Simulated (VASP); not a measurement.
# HfTe5Mo (P4/mmm) in VASP: further runs, part 2 of 2

VASP 6.6.1. The steps go on from the part before.

## (3) Single point, PBE

The input, INCAR:

```
SYSTEM = HfTe5Mo
  ALGO = Normal
  EDIFF = 1E-6
  ENCUT = 500
  GGA = PE
  GGA_COMPAT = .False.
  ISIF = 2
  ISMEAR = 0
  LASPH = .True.
  LCHARG = .False.
  LREAL = .False.
  LWAVE = .False.
  NBANDS = 36
  NELM = 120
  PREC = Accurate
  SIGMA = 0.1
```

The input, KPOINTS:

```
k-points
0
Gamma
  4 4 2
  0 0 0
```

The input, POSCAR:

```
HfTe5Mo
1.0
    4.5980162406      0.0000000000      0.0000000000
    0.0000000000      4.5980162406      0.0000000000
    0.0000000000      0.0000000000      8.3652402557
Hf Te Mo
1 5 1
Direct
    0.5000000000      0.5000000000      0.0000000000
    0.0000000000      0.0000000000      0.0000000000
    0.0000000000      0.5000000000      0.3025440307
    0.5000000000      0.0000000000      0.3025440307
    0.0000000000      0.5000000000      0.6974559693
    0.5000000000      0.0000000000      0.6974559693
    0.0000000000      0.0000000000      0.5000000000
```

Potentials or basis: VASP PAW PBE potentials, release 64 (Hf_pv, Te, Mo_sv).

Command:

```
cat potpaw_PBE.64/Hf_pv/POTCAR potpaw_PBE.64/Te/POTCAR potpaw_PBE.64/Mo_sv/POTCAR > POTCAR
mpirun -np 1 vasp_std > vasp.out
```

OUTCAR:

```text
SYSTEM = HfTe5Mo
   EDIFF = 1E-6
   ENCUT = 500
   GGA = PE
   ISIF = 2
   ISMEAR = 0
   LASPH = .True.
   LREAL = .False.
   NELM = 120
   PREC = Accurate

 ion  position               nearest neighbor table
   1  0.500  0.500  0.000-   2 3.25   2 3.25   2 3.25   2 3.25   6 3.42   3 3.42   4 3.42   6 3.42
                             4 3.42   3 3.42   5 3.42   5 3.42
   2  0.000  0.000  0.000-   1 3.25   1 3.25   1 3.25   1 3.25   6 3.42   3 3.42   3 3.42   5 3.42
                             4 3.42   4 3.42   6 3.42   5 3.42
   3  0.000  0.500  0.303-   7 2.83   7 2.83   4 3.25   4 3.25   4 3.25   4 3.25   5 3.30   1 3.42
                             1 3.42   2 3.42   2 3.42
   4  0.500  0.000  0.303-   7 2.83   7 2.83   3 3.25   3 3.25   3 3.25   3 3.25   6 3.30   2 3.42
                             1 3.42   1 3.42   2 3.42
   5  0.000  0.500  0.697-   7 2.83   7 2.83   6 3.25   6 3.25   6 3.25   6 3.25   3 3.30   1 3.42
                             1 3.42   2 3.42   2 3.42
   6  0.500  0.000  0.697-   7 2.83   7 2.83   5 3.25   5 3.25   5 3.25   5 3.25   4 3.30   2 3.42
                             1 3.42   1 3.42   2 3.42
   7  0.000  0.000  0.500-   3 2.83   4 2.83   5 2.83   6 2.83   3 2.83   5 2.83   4 2.83   6 2.83

  LATTYP: Found a simple tetragonal cell.
 ALAT       =     4.5980162406
 C/A-ratio  =     1.8193150737

[... 188 lines left out ...]
      2     -26.1072      2.00000
      3     -26.1072      2.00000
      4     -26.0332      2.00000
      5     -24.0032      2.00000
      6     -24.0032      2.00000
[... 457 lines left out ...]
     35      11.4613      0.00000
     36      11.4614      0.00000

------------------------ aborting loop because EDIFF is reached ----------------------------------------

  FORCE on cell =-STRESS in cart. coord.  units (eV):
  Direction    XX          YY          ZZ          XY          YZ          ZX
  --------------------------------------------------------------------------------------
  -------------------------------------------------------------------------------------
  Total       -0.1545712     -0.1545712      0.4984288      0.0000000      0.0000000      0.0000000
  in kB       -1.4002955     -1.4002955      4.5153801      0.0000000      0.0000000      0.0000000
  external PRESSURE =       0.5715963 kB  Pullay stress =       0.0000000 kB

 VOLUME and BASIS-vectors are now :
 -----------------------------------------------------------------------------
  energy-cutoff  :      500.00
  volume of cell :      176.86
      direct lattice vectors                 reciprocal lattice vectors
     4.598016241  0.000000000  0.000000000     0.217485095  0.000000000  0.000000000
     0.000000000  4.598016241  0.000000000     0.000000000  0.217485095  0.000000000
     0.000000000  0.000000000  8.365240256     0.000000000  0.000000000  0.119542293

 POSITION                                       TOTAL-FORCE (eV/Angst)
 -----------------------------------------------------------------------------------
      2.29901      2.29901      0.00000        -0.000000      0.000000      0.000000
      0.00000      0.00000      0.00000        -0.000000      0.000000      0.000000
      0.00000      2.29901      2.53085         0.000000     -0.000000      0.003662
      2.29901      0.00000      2.53085         0.000000      0.000000      0.003662
      0.00000      2.29901      5.83439         0.000000     -0.000000     -0.003662
      2.29901      0.00000      5.83439        -0.000000     -0.000000     -0.003662
      0.00000      0.00000      4.18262        -0.000000      0.000000      0.000000
 -----------------------------------------------------------------------------------
    total drift:                               -0.000000      0.000000      0.000000

  FREE ENERGIE OF THE ION-ELECTRON SYSTEM (eV)
  ---------------------------------------------------
  free  energy   TOTEN  =       -35.6816942969 eV

  energy  without entropy=      -35.6438654449  energy(sigma->0) =      -35.66277987
```

stdout:

```text
POSCAR found type information on POSCAR HfTeMo
 POSCAR found :  3 types and       7 ions
 scaLAPACK will be used
 LDA part: xc-table for (Slater+PW92), standard interpolation
 POSCAR, INCAR and KPOINTS ok, starting setup
 FFT: planning ... GRIDC
 FFT: planning ... GRID_SOFT
 FFT: planning ... GRID
 WAVECAR not read
 entering main loop
```

It took 1.9 min on 1 thread of AMD EPYC 7R43 (Zen 3), shared host; peak memory 0.28 GiB.

What came out:

- Free energy: -35.6817 eV
- Pressure: 0.1 GPa
- Largest force: 0.004 eV/Å
- Band gap on the k mesh: zero (bands 27 and 28 overlap by 0.70 eV)

Forces in eV/Å, atoms in the order of the input:
```
Hf   0.000  0.000  0.000
Te   0.000  0.000  0.000
Te   0.000  0.000  0.004
Te   0.000  0.000  0.004
Te   0.000  0.000 -0.004
Te   0.000  0.000 -0.004
Mo   0.000  0.000  0.000
```

Levels at points of the mesh, in eV from the Fermi level:
| k point | band 24 | band 25 | band 26 | band 27 | band 28 | band 29 | band 30 | band 31 |
| --- | --- | --- | --- | --- | --- | --- | --- | --- |
| (0.00, 0.00, 0.00) | -0.97 | -0.52 | 0.12 | 0.15 | 0.19 | 0.39 | 0.47 | 0.66 |
| (0.50, 0.00, 0.00) | -1.90 | -1.89 | -1.85 | -0.46 | 0.51 | 0.83 | 1.19 | 1.57 |
| (0.50, 0.50, 0.00) | -1.02 | -0.66 | -0.33 | 0.34 | 0.79 | 1.21 | 1.21 | 1.33 |
| (0.00, 0.00, 0.50) | -0.55 | -0.50 | -0.15 | -0.15 | -0.01 | -0.01 | 0.12 | 0.54 |
| (0.50, 0.00, 0.50) | -2.22 | -1.02 | -1.00 | -0.85 | -0.37 | -0.20 | 1.03 | 1.73 |
| (0.50, 0.50, 0.50) | -0.40 | -0.36 | -0.36 | -0.02 | 0.86 | 1.33 | 1.45 | 1.69 |

Caveat: the k points lie up to 0.38 Å⁻¹ apart, too coarse for converged energies and pressures of a metal; spin-orbit coupling is left out, which moves the levels of the heavy elements.

## (4) Single point, PBE

This run uses another cell than the first one, of 25.39 Å³/atom.

The input, INCAR:

```
SYSTEM = HfTe5Mo
ALGO = Normal ; EDIFF = 1E-6
ENCUT = 500 ; GGA = PE
GGA_COMPAT = .False. ; ISIF = 2
ISMEAR = 0 ; LASPH = .True.
LCHARG = .False. ; LREAL = .False.
LWAVE = .False. ; NBANDS = 36
NELM = 120 ; PREC = Accurate
SIGMA = 0.2
```

KPOINTS is that of step 3.

The input, POSCAR:

```
HfTe5Mo
1.0
    4.6195204724      0.0000000000      0.0000000000
    0.0000000000      4.6195204724      0.0000000000
    0.0000000000      0.0000000000      8.3281073445
Hf Te Mo
1 5 1
Direct
    0.0000000000      0.0000000000      0.0000000000
    0.5000000000      0.5000000000      0.0000000000
    0.0000000000      0.5000000000      0.3008573597
    0.0000000000      0.5000000000      0.6991426403
    0.5000000000      0.0000000000      0.6991426403
    0.5000000000      0.0000000000      0.3008573597
    0.5000000000      0.5000000000      0.5000000000
```

Command:

```
cat potpaw_PBE.64/Hf_pv/POTCAR potpaw_PBE.64/Te/POTCAR potpaw_PBE.64/Mo_sv/POTCAR > POTCAR
mpirun -np 1 vasp_std > vasp.out
```

Run time: 1.8 min. Hardware: 1 thread of AMD EPYC 7R43 (Zen 3), shared host; peak memory 0.28 GiB.

The run converged. Its results:

```
Free energy            : -35.7320 eV
Pressure               : -0.3 GPa
Largest force          : 0.052 eV/Å
Band gap on the k mesh : zero (bands 27 and 28 overlap by 0.70 eV)
```

Forces in eV/Å, atoms in the order of the input:
```
Hf   0.000  0.000  0.000
Te   0.000  0.000  0.000
Te   0.000  0.000  0.052
Te   0.000  0.000 -0.052
Te   0.000  0.000 -0.052
Te   0.000  0.000  0.052
Mo   0.000  0.000  0.000
```

Stress tensor (GPa, compression positive):
```
-0.52  0.00  0.00
 0.00 -0.52  0.00
 0.00  0.00  0.04
```

Levels at points of the mesh, in eV from the Fermi level:
```
           k point  band 25  band 26  band 27  band 28  band 29  band 30
(0.00, 0.00, 0.00)    -0.52     0.19     0.19     0.19     0.38     0.48
(0.50, 0.00, 0.00)    -1.82    -1.78    -0.47     0.48     0.87     1.19
(0.50, 0.50, 0.00)    -0.57    -0.33     0.36     0.76     1.20     1.20
(0.00, 0.00, 0.50)    -0.49    -0.17    -0.17    -0.03    -0.03     0.16
(0.50, 0.00, 0.50)    -0.98    -0.97    -0.83    -0.34    -0.20     1.06
(0.50, 0.50, 0.50)    -0.34    -0.30    -0.02     0.84     1.34     1.52
```

Caveat: the k points lie up to 0.38 Å⁻¹ apart, too coarse for converged energies and pressures of a metal; spin-orbit coupling is left out, which moves the levels of the heavy elements.

## (5) Summary

```tsv
cell	smearing	gap on the mesh (eV)	pressure (GPa)	largest force (eV/Å)
a = 4.598, b = 4.598, c = 8.365 Å, 7 atoms, atomic positions A	gaussian 0.2 eV	none	0.1	0.03
a = 4.598, b = 4.598, c = 8.365 Å, 7 atoms, atomic positions A	gaussian 0.1 eV	none	0.1	-
a = 4.620, b = 4.620, c = 8.328 Å, 7 atoms, atomic positions B	gaussian 0.2 eV	none	-0.3	0.05
```

Alike in all rows: task single point; level PBE; potentials or basis VASP PAW PBE potentials, release 64 (Hf_pv, Te, Mo_sv); no spin polarisation; k mesh 4 × 4 × 2; cutoff (eV) 500.

Caveats: all runs use coarse meshes; spin-orbit coupling is left out, which moves the levels of the heavy elements.

Total energies depend on the potentials used, so only differences within one code and one set of settings carry meaning.
